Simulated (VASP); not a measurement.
Input of a VASP 6.6.1 run:

Contents of POSCAR:

```
As
1.0
    3.5736233912      0.0000000000      0.0000000000
   -1.7868116956      3.0948486403      0.0000000000
    0.0000000000      0.0000000000     26.6000000028
As
2
Direct
    0.3333333333      0.6666666667      0.2637551503
    0.6666666667      0.3333333333      0.3151922181
```

File INCAR.step1:

```
ALGO = Normal ; DIPOL = 0.5 0.5 0.289
EDIFF = 1E-5 ; ENCUT = 440
GGA = PE ; GGA_COMPAT = False
IDIPOL = 3 ; ISMEAR = 0
LASPH = True ; LCHARG = False
LDIPOL = True ; LREAL = False
LWAVE = True ; NBANDS = 12
NELM = 120 ; NELMDL = -8
PREC = Accurate ; SIGMA = 0.03
```

File INCAR.step2:

```
ALGO = Normal ; DIPOL = 0.5 0.5 0.289
EDIFF = 1E-6 ; ENCUT = 440
GGA_COMPAT = False ; IDIPOL = 3
ISIF = 2 ; ISMEAR = 0
ISTART = 1 ; LASPH = True
LCHARG = False ; LDIPOL = True
LMIXTAU = True ; LREAL = False
LWAVE = False ; METAGGA = R2SCAN
NBANDS = 12 ; NELM = 120
PREC = Accurate ; SIGMA = 0.03
```

File KPOINTS:

```
k-points
0
Gamma
  12 12 1
```

Potentials or basis: VASP PAW PBE potentials, release 64 (As).

The run is started by

```bash
$ cat potpaw_PBE.64/As/POTCAR > POTCAR
$ cp INCAR.step1 INCAR
$ mpirun -np 1 vasp_std > vasp.out
$ cp INCAR.step2 INCAR
$ mpirun -np 1 vasp_std > vasp.out
```

Problem. Estimate the largest force.

Solution. 0.079 eV/Å.

Problem. Predict the band gap on the k mesh.

Solution. 1.99 eV (least direct gap 2.43 eV).

Forces in eV/Å, atoms in the order of the input:
```
As   0.000  0.000 -0.079
As   0.000  0.000  0.079
```

Caveat: the PAW data sets were made with another functional, which shifts forces and pressure a little.

Timing: the r2SCAN single point behind this (2 atoms in its input) took 2.7 min of wall time on one MPI rank of Intel Xeon 8481C. The host was shared, so the time is rough.
